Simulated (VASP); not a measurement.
**GaP: single point with PBE**

The system is GaP.

```
Ga P
1.0
     1.94228    1.12138    6.43505
    -1.94228    1.12138    6.43505
     0.00000   -2.24275    6.43505
Ga P
2 2
Direct
  0.43558 0.43558 0.43558
  0.56442 0.56442 0.56442
  0.05751 0.05751 0.05751
  0.94249 0.94249 0.94249
```

```json
{"Program": "VASP 6.6.1", "Task": "single point", "Functional": "PBE", "Potentials or basis": "VASP PAW PBE potentials, release 64 (Ga_d, P)", "Cutoff": "520 eV", "k mesh": "12 × 12 × 12", "Occupations": "gaussian, width 0.02 eV", "Spin": "no spin polarisation"}
```

The pressure is 0.0 GPa and the largest force is 0.038 eV/Å. The band gap on the k mesh is 0.81 eV (least direct gap 1.13 eV).

Forces on the atoms (eV/Å):
```
Ga   0.000  0.000 -0.001
Ga   0.000  0.000  0.001
P    0.000  0.000 -0.038
P    0.000  0.000  0.038
```

Stress tensor (GPa, compression positive):
```
 0.00  0.00  0.00
 0.00  0.00  0.00
 0.00  0.00 -0.09
```

Levels at points of the mesh, in eV from the valence-band top:
| k point | band 15 | band 16 | band 17 | band 18 | band 19 | band 20 | band 21 | band 22 |
| --- | --- | --- | --- | --- | --- | --- | --- | --- |
| (0.00, 0.00, 0.00) | -1.78 | -0.26 | 0.00 | 0.00 | 1.16 | 1.49 | 2.74 | 3.67 |
| (0.50, 0.00, 0.00) | -4.45 | -2.81 | -2.66 | -1.74 | 1.64 | 2.71 | 3.60 | 4.48 |
| (0.50, 0.50, 0.00) | -3.78 | -3.07 | -1.20 | -0.51 | 0.81 | 1.52 | 1.54 | 4.02 |
| (0.50, 0.50, 0.50) | -1.69 | -1.69 | -0.25 | -0.25 | 1.15 | 2.36 | 3.86 | 3.86 |

Wall time 12 min on 1 thread of AMD EPYC 9R45 96-Core Processor (Zen 5), with other jobs on the host, peak memory 0.6 GiB.

A k mesh can miss the band edges.
